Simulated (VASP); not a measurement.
# BiS (Pm-3m) in VASP: settings compared

Aim: see how the results for BiS move with the level of theory and the settings. Levels: PBE, LDA. Tasks: elastic constants, vibrations by perturbation theory.

Program: VASP 6.6.1. These are calculated values, not measurements. Logs are shortened: lines on timing, memory, paths and dates and some standing lists are left out, and cuts for length are marked.

**1. The cell of the first run**

Symmetry: Pm-3m, No. 221, cubic system. The conventional cell has a = 4.003 Å, b = 4.003 Å, c = 4.003 Å, α = 90.00°, β = 90.00°, γ = 90.00°. Bi (site symmetry m-3m) has 8 S at 3.47 Å and 6 Bi at 4.00 Å within 4.6 Å. S (site symmetry m-3m) has 8 Bi at 3.47 Å and 6 S at 4.00 Å within 4.6 Å.

**2. Elastic constants, PBE**

File INCAR:

```
PREC = Accurate ; ENCUT = 600
EDIFF = 1E-8 ; ISMEAR = -1
SIGMA = 0.05 ; LREAL = F
LASPH = T ; NELM = 100
ALGO = Normal ; ISIF = 3
LWAVE = F ; LCHARG = F
GGA = PE ; IBRION = 6
NFREE = 2 ; POTIM = 0.015
NSW = 1
```

File KPOINTS:

```
Automatic mesh
0
Gamma
  5 5 5
```

File POSCAR:

```
BiS
1.0
    4.0029443400      0.0000000000      0.0000000000
    0.0000000000      4.0029443400      0.0000000000
    0.0000000000      0.0000000000      4.0029443400
Bi S
1 1
Direct
    0.5000000000      0.5000000000      0.5000000000
    0.0000000000      0.0000000000      0.0000000000
```

Potentials or basis: VASP PAW PBE potentials, release 64 (Bi_d, S).

Launch:

```console
$ cat potpaw_PBE.64/Bi_d/POTCAR potpaw_PBE.64/S/POTCAR > POTCAR
$ mpirun -np 1 vasp_std > vasp.out
```

OUTCAR:

```text
PREC = Accurate
   ENCUT = 600
   EDIFF = 1E-8
   ISMEAR = -1
   LREAL = F
   LASPH = T
   NELM = 100
   ISIF = 3
   GGA = PE
   IBRION = 6
   NFREE = 2
   POTIM = 0.015
   NSW = 1

 ion  position               nearest neighbor table
   1  0.500  0.500  0.500-
   2  0.000  0.000  0.000-

  LATTYP: Found a simple cubic cell.
 ALAT       =     4.0029443400

  Lattice vectors:

 A1 = (   4.0029443400,   0.0000000000,   0.0000000000)
 A2 = (   0.0000000000,   4.0029443400,   0.0000000000)
 A3 = (   0.0000000000,   0.0000000000,   4.0029443400)

Analysis of symmetry for initial positions (statically):
=====================================================================
 Subroutine PRICEL returns:
 Original cell was already a primitive cell.

 Routine SETGRP: Setting up the symmetry group for a
 simple cubic supercell.

 Subroutine GETGRP returns: Found 48 space group operations
 (whereof 48 operations were pure point group operations)
 out of a pool of 48 trial point group operations.

The static configuration has the point symmetry O_h .

Analysis of symmetry for dynamics (positions and initial velocities):
=====================================================================
 Subroutine PRICEL returns:
 Original cell was already a primitive cell.

 Routine SETGRP: Setting up the symmetry group for a
 simple cubic supercell.

 Subroutine GETGRP returns: Found 48 space group operations
 (whereof 48 operations were pure point group operations)
 out of a pool of 48 trial point group operations.

The dynamic configuration has the point symmetry O_h .

 Subroutine INISYM returns: Found 48 space group operations
 (whereof 48 operations are pure point group operations),
 and found     1 'primitive' translations

----------------------------------------------------------------------------------------

                                     Primitive cell
[... 310 lines left out ...]
  ---------------------------------------------------
  ext. energy  EPLUGINS =         0.00000000
  ---------------------------------------------------
  free energy    TOTEN  =        -7.04369526 eV

  energy without entropy =       -7.00967533  energy(sigma->0) =       -7.02668529

 E-fermi :   4.3611     XC(G=0):  -9.1222

 val. band max:        4.2917384199   @ k =   0.2000   0.4000   0.4000
 cond. band min:       4.3777160288   @ k =   0.4000   0.2000   0.0000
 fundamental gap:      0.0859776089
 Fermi energy:         4.3610981610

 k-point     1 :       0.0000    0.0000    0.0000
  band No.  band energies     occupation
      1     -19.2609      2.00000
      2     -19.2608      2.00000
      3     -19.2160      2.00000
      4     -19.2159      2.00000
      5     -19.2159      2.00000
      6      -8.5871      2.00000
      7      -5.5450      2.00000
      8       2.3094      2.00000
      9       2.3094      2.00000
     10       2.3099      2.00000
     11       6.9958      0.00000
     12       6.9975      0.00000
     13       6.9975      0.00000
     14       8.9943      0.00000
[... 316 lines left out ...]
  FREE ENERGIE OF THE ION-ELECTRON SYSTEM (eV)
  ---------------------------------------------------
  free  energy   TOTEN  =        -7.0436952602 eV

  energy  without entropy=       -7.0096753283  energy(sigma->0) =       -7.02668529

 INTERNAL STRAIN TENSORS FROM STRAINED CELLS
 ============================================

 INTERNAL STRAIN TENSOR FOR ION    1 for displacements in x,y,z  (eV/Angst):
          X           Y           Z          XY          YZ          ZX
  --------------------------------------------------------------------------------
  x     0.00000     0.00000     0.00000     0.00000     0.00000    -0.00000
  y     0.00000     0.00000     0.00000     0.00000     0.00000     0.00000
  z     0.00000     0.00000     0.00000     0.00000     0.00000     0.00000

 INTERNAL STRAIN TENSORS FROM DISPLACED ATOMS
 ============================================

 INTERNAL STRAIN TENSOR FOR ION    1 for displacements in x,y,z  (eV/Angst):
          X           Y           Z          XY          YZ          ZX
  --------------------------------------------------------------------------------
  x     0.00000     0.00000     0.00000     0.00000     0.00000     0.00000
  y     0.00000     0.00000     0.00000     0.00000     0.00000     0.00000
  z     0.00000     0.00000     0.00000     0.00000     0.00000     0.00000

 INTERNAL STRAIN TENSOR FOR ION    2 for displacements in x,y,z  (eV/Angst):
          X           Y           Z          XY          YZ          ZX
  --------------------------------------------------------------------------------
  x     0.00000     0.00000     0.00000     0.00000     0.00000     0.00000
  y     0.00000     0.00000     0.00000     0.00000     0.00000     0.00000
  z     0.00000     0.00000     0.00000     0.00000     0.00000     0.00000

 Eigenvectors and eigenvalues of the dynamical matrix
 ----------------------------------------------------

   1 f  =    0.006152 THz     0.038656 2PiTHz    0.205217 cm-1     0.025444 meV
             X         Y         Z           dx          dy          dz
      2.001472  2.001472  2.001472    -0.859396    0.359706    0.000000
      0.000000  0.000000  0.000000    -0.335209    0.140304    0.000000
[... 21 lines left out ...]
   6 f/i=    4.266183 THz    26.805221 2PiTHz  142.304564 cm-1    17.643509 meV
             X         Y         Z           dx          dy          dz
      2.001472  2.001472  2.001472    -0.000000    0.363388    0.000000
      0.000000  0.000000  0.000000    -0.000000   -0.931638    0.000000

--------------------------------------------------------------------------------------------------------

 ELASTIC MODULI CONTR FROM IONIC RELAXATION (kBar)
 Direction    XX          YY          ZZ          XY          YZ          ZX
 --------------------------------------------------------------------------------
 XX           0.0000      0.0000      0.0000      0.0000      0.0000      0.0000
 YY           0.0000      0.0000      0.0000      0.0000      0.0000      0.0000
 ZZ           0.0000      0.0000      0.0000      0.0000      0.0000      0.0000
 XY           0.0000      0.0000      0.0000      0.0000      0.0000      0.0000
 YZ           0.0000      0.0000      0.0000      0.0000      0.0000      0.0000
 ZX           0.0000      0.0000      0.0000      0.0000      0.0000      0.0000
 --------------------------------------------------------------------------------

 TOTAL ELASTIC MODULI (kBar)
 Direction    XX          YY          ZZ          XY          YZ          ZX
 --------------------------------------------------------------------------------
 XX         277.9001    119.5618    119.5618      0.0000      0.0000     -0.0000
 YY         119.5618    277.9001    119.5618     -0.0000     -0.0000     -0.0000
 ZZ         119.5618    119.5618    277.9001      0.0000      0.0000      0.0000
 XY           0.0000     -0.0000      0.0000   -290.7723      0.0000      0.0000
 YZ           0.0000     -0.0000      0.0000      0.0000   -290.7723      0.0000
 ZX          -0.0000     -0.0000      0.0000      0.0000      0.0000   -290.7723
 --------------------------------------------------------------------------------
```

Run time: 4.4 min. Hardware: 1 thread of Intel Xeon Platinum 8259CL at 2.50GHz (Skylake/Cascade Lake), shared host; peak memory 0.23 GiB.

Results:

| Quantity | Value |
| --- | --- |
| Elastic constants C11, C12, C44 | 17, 1, -29 GPa |
| Voigt bulk modulus | 6 GPa |
| Highest phonon frequency at Γ, LO-TO splitting left out | 0 cm⁻¹ |
| Most unstable mode | 142i cm⁻¹ |

Phonon frequencies in cm⁻¹ (negative: imaginary):
```
              q point           frequencies
(0.000, 0.000, 0.000)  -142 -142 -142 0 0 0
```

Elastic tensor in Voigt notation (GPa, in the Cartesian axes of the cell as first typed):
```
 17   1   1   0   0   0
  1  17   1   0   0   0
  1   1  17   0   0   0
  0   0   0 -29   0   0
  0   0   0   0 -29   0
  0   0   0   0   0 -29
```

Clamped-ion elastic tensor (GPa):
```
 17   1   1   0   0   0
  1  17   1   0   0   0
  1   1  17   0   0   0
  0   0   0 -29   0   0
  0   0   0   0 -29   0
  0   0   0   0   0 -29
```

Note on the elastic constants: the cell is under a tension of 10.8 GPa (a pressure of −10.8 GPa), the mean of the first three numbers on OUTCAR's first "in kB" line. By convention, VASP's IBRION = 6 tables give the curvature of the energy in logarithmic strain, while the moduli and stability follow from the slopes of stress against strain. In a stressed cell the two differ by the pressure in the nine constants of the upper-left block (C11, C12, …, C33). So 10.8 GPa was taken from those nine, and the others, such as C44, are unchanged. That makes C11 17 GPa in place of 28, and the Voigt bulk modulus 6 GPa in place of 17. The table in the OUTCAR excerpt is as VASP printed it.

Caveat: the cell is under stress, which shifts elastic constants; some modes are imaginary; the elastic tensor has a negative eigenvalue, so either the cell is unstable as it stands or the mesh is too thin; spin-orbit coupling is left out, which moves the levels of the heavy elements.

**3. Vibrations by perturbation theory, LDA**

File INCAR:

```
ALGO = Normal
EDIFF = 1E-8
ENCUT = 520
GGA = CA
IBRION = 8
ISIF = 2
ISMEAR = -1
LASPH = T
LCHARG = F
LREAL = F
LWAVE = F
NBANDS = 18
NELM = 80
NSW = 1
PREC = Accurate
SIGMA = 0.05
```

File KPOINTS:

```
k-points
0
Gamma
  5 5 5
```

POSCAR is that of step 2.

Potentials or basis: VASP PAW LDA potentials, release 64 (Bi_d, S).

Launch:

```console
$ cat potpaw_LDA.64/Bi_d/POTCAR potpaw_LDA.64/S/POTCAR > POTCAR
$ mpirun -np 1 vasp_std > vasp.out
```

OUTCAR:

```text
EDIFF = 1E-8
   ENCUT = 520
   GGA = CA
   IBRION = 8
   ISIF = 2
   ISMEAR = -1
   LASPH = T
   LREAL = F
   NELM = 80
   NSW = 1
   PREC = Accurate

 ion  position               nearest neighbor table
   1  0.500  0.500  0.500-
   2  0.000  0.000  0.000-

  LATTYP: Found a simple cubic cell.
 ALAT       =     4.0029443400

  Lattice vectors:

 A1 = (   4.0029443400,   0.0000000000,   0.0000000000)
 A2 = (   0.0000000000,   4.0029443400,   0.0000000000)
 A3 = (   0.0000000000,   0.0000000000,   4.0029443400)

Analysis of symmetry for initial positions (statically):
=====================================================================
 Subroutine PRICEL returns:
 Original cell was already a primitive cell.

 Routine SETGRP: Setting up the symmetry group for a
 simple cubic supercell.

 Subroutine GETGRP returns: Found 48 space group operations
 (whereof 48 operations were pure point group operations)
 out of a pool of 48 trial point group operations.

The static configuration has the point symmetry O_h .

Analysis of symmetry for dynamics (positions and initial velocities):
=====================================================================
 Subroutine PRICEL returns:
 Original cell was already a primitive cell.

 Routine SETGRP: Setting up the symmetry group for a
 simple cubic supercell.

 Subroutine GETGRP returns: Found 48 space group operations
 (whereof 48 operations were pure point group operations)
 out of a pool of 48 trial point group operations.

The dynamic configuration has the point symmetry O_h .

[... 373 lines left out ...]
 -----------------------------------------------------------------------------------
    total drift:                                0.000000      0.000000      0.000000

  FREE ENERGIE OF THE ION-ELECTRON SYSTEM (eV)
  ---------------------------------------------------
  free  energy   TOTEN  =        -8.0166929985 eV

  energy  without entropy=       -7.9825574818  energy(sigma->0) =       -7.99962524

[... ionic steps 2 to 3 ...]

--------------------------------------- Ionic step        4  -------------------------------------------

------------------------ aborting loop because EDIFF is reached ----------------------------------------

[... ionic steps 5 to 6 ...]

--------------------------------------- Ionic step        7  -------------------------------------------

 Free energy of the ion-electron system (eV)
  ---------------------------------------------------
  ---------------------------------------------------
  free energy    TOTEN  =        -0.10448856 eV

  energy without entropy =       -0.10448856

------------------------ aborting loop because EDIFF is reached ----------------------------------------

 INTERNAL STRAIN TENSOR  FOR ION    2  DIRECTION 1   (eV/Angst):
 -----------------------------------------------------------------------------
     0.01177 -0.00000 -0.00000
    -0.00000 -0.00168  0.00000
     0.00000  0.00000 -0.00168

 INTERNAL STRAIN TENSOR FOR ION    2 for displacements in x,y,z  (eV/Angst):
          X           Y           Z          XY          YZ          ZX
  --------------------------------------------------------------------------------
  x     0.00000     0.00000     0.00000     0.00000     0.00000     0.00000
  y     0.00000     0.00000     0.00000     0.00000     0.00000     0.00000
  z     0.00000     0.00000     0.00000     0.00000     0.00000     0.00000

 SECOND DERIVATIVES (NOT SYMMETRIZED)
 ------------------------------------
               1X          1Y          1Z          2X          2Y          2Z
  1X     2.211174    0.000000   -0.000000   -2.211174   -0.000000    0.000000
  1Y     0.000000    2.211174    0.000000    0.000000   -2.211174   -0.000000
  1Z     0.000000    0.000000    2.211174   -0.000000   -0.000000   -2.211174
  2X    -2.251642    0.000000    0.000000    2.251642   -0.000000   -0.000000
  2Y     0.000000   -2.251642   -0.000000   -0.000000    2.251642    0.000000
  2Z    -0.000000   -0.000000   -2.251642    0.000000    0.000000    2.251642

 Eigenvectors and eigenvalues of the dynamical matrix
 ----------------------------------------------------

   1 f  =    0.013594 THz     0.085414 2PiTHz    0.453451 cm-1     0.056221 meV
             X         Y         Z           dx          dy          dz
      2.001472  2.001472  2.001472    -0.518947    0.774426   -0.000000
      0.000000  0.000000  0.000000    -0.201450    0.300625    0.000000
[... 21 lines left out ...]
   6 f/i=    4.443834 THz    27.921433 2PiTHz  148.230351 cm-1    18.378213 meV
             X         Y         Z           dx          dy          dz
      2.001472  2.001472  2.001472     0.361881   -0.000000    0.000000
      0.000000  0.000000  0.000000    -0.932224   -0.000000    0.000000

--------------------------------------------------------------------------------------------------------

 ELASTIC MODULI CONTR FROM IONIC RELAXATION (kBar)
 Direction    XX          YY          ZZ          XY          YZ          ZX
 --------------------------------------------------------------------------------
 XX           0.0000      0.0000      0.0000      0.0000      0.0000      0.0000
 YY           0.0000      0.0000      0.0000      0.0000      0.0000      0.0000
 ZZ           0.0000      0.0000      0.0000      0.0000      0.0000      0.0000
 XY           0.0000      0.0000      0.0000      0.0000      0.0000      0.0000
 YZ           0.0000      0.0000      0.0000      0.0000      0.0000      0.0000
 ZX           0.0000      0.0000      0.0000      0.0000      0.0000      0.0000
 --------------------------------------------------------------------------------
```

stdout:

```text
POSCAR found type information on POSCAR BiS
 POSCAR found :  2 types and       2 ions
 scaLAPACK will be used
 LDA part: xc-table for (Slater(with rela. corr.)+CA(PZ))
 , standard interpolation
 POSCAR, INCAR and KPOINTS ok, starting setup
 FFT: planning ... GRIDC
 FFT: planning ... GRID_SOFT
 FFT: planning ... GRID
 WAVECAR not read
 entering main loop
 Linear response reoptimize wavefunctions to high precision
 Linear response DOF=           2
 Linear response progress:
 first order change of Fermi-energy  -0.26657E-04
 force on displaced ion       1 direction 1 :   2.211   0.000  -0.000
 Linear response progress:
 first order change of Fermi-energy   0.36794E-03
 force on displaced ion       2 direction 1 :   2.252  -0.000  -0.000
 Linear response finished
```

It took 93 s on 1 thread of Intel Xeon 8259CL, shared host; peak memory 0.2 GiB.

What came out:

- Highest phonon frequency at Γ, LO-TO splitting left out: 0 cm⁻¹
- Most unstable mode: 148i cm⁻¹

Phonon frequencies in cm⁻¹ (negative: imaginary):
```tsv
q point	frequencies
(0.000, 0.000, 0.000)	-148 -148 -148 0 0 0
```

Caveat: the cell stands under pressure or tension, which shifts response properties; some modes are imaginary; spin-orbit coupling is left out, which moves the levels of the heavy elements.

**4. Elastic constants, LDA**

File INCAR:

```
SYSTEM = BiS
PREC = Accurate
ENCUT = 600
EDIFF = 1E-8
ISMEAR = -1
SIGMA = 0.05
LREAL = .False.
LASPH = .True.
NELM = 60
ALGO = Normal
ISIF = 3
LWAVE = .False.
LCHARG = .True.
GGA = CA
IBRION = 6
NFREE = 2
POTIM = 0.015
NSW = 1
```

File KPOINTS:

```
regular mesh
0
Gamma
  5 5 5
  0 0 0
```

POSCAR is that of step 3.

Launch:

```console
$ cat potpaw_LDA.64/Bi_d/POTCAR potpaw_LDA.64/S/POTCAR > POTCAR
$ mpirun -np 1 vasp_std > vasp.out
```

Run time: 4.3 min. Hardware: 1 thread of Intel Xeon 8259CL, shared host; peak memory 0.22 GiB.

The run converged. Its results:

* Elastic constants C11, C12, C44: 14, -5, -32 GPa
* Voigt bulk modulus: 1 GPa
* Highest phonon frequency at Γ, LO-TO splitting left out: 0 cm⁻¹
* Most unstable mode: 148i cm⁻¹

Phonon frequencies in cm⁻¹ (negative: imaginary):
```
              q point           frequencies
(0.000, 0.000, 0.000)  -148 -148 -148 0 0 0
```

Elastic tensor in Voigt notation (GPa, in the Cartesian axes of the cell as first typed):
```
 14  -5  -5   0   0   0
 -5  14  -5   0   0   0
 -5  -5  14   0   0   0
  0   0   0 -32   0   0
  0   0   0   0 -32   0
  0   0   0   0   0 -32
```

Clamped-ion elastic tensor (GPa):
```
 14  -5  -5   0   0   0
 -5  14  -5   0   0   0
 -5  -5  14   0   0   0
  0   0   0 -32   0   0
  0   0   0   0 -32   0
  0   0   0   0   0 -32
```

Note on the elastic constants: here the cell is under a tension of 13.7 GPa (a pressure of −13.7 GPa), so 13.7 GPa was taken from the nine constants of the upper-left block (C11, C12, …, C33). That makes C11 14 GPa in place of 28, and the Voigt bulk modulus 1 GPa in place of 15.

Caveat: the cell is under stress, which shifts elastic constants; some modes are imaginary; the elastic tensor has a negative eigenvalue, so either the cell is unstable as it stands or the mesh is too thin; spin-orbit coupling is left out, which moves the levels of the heavy elements.
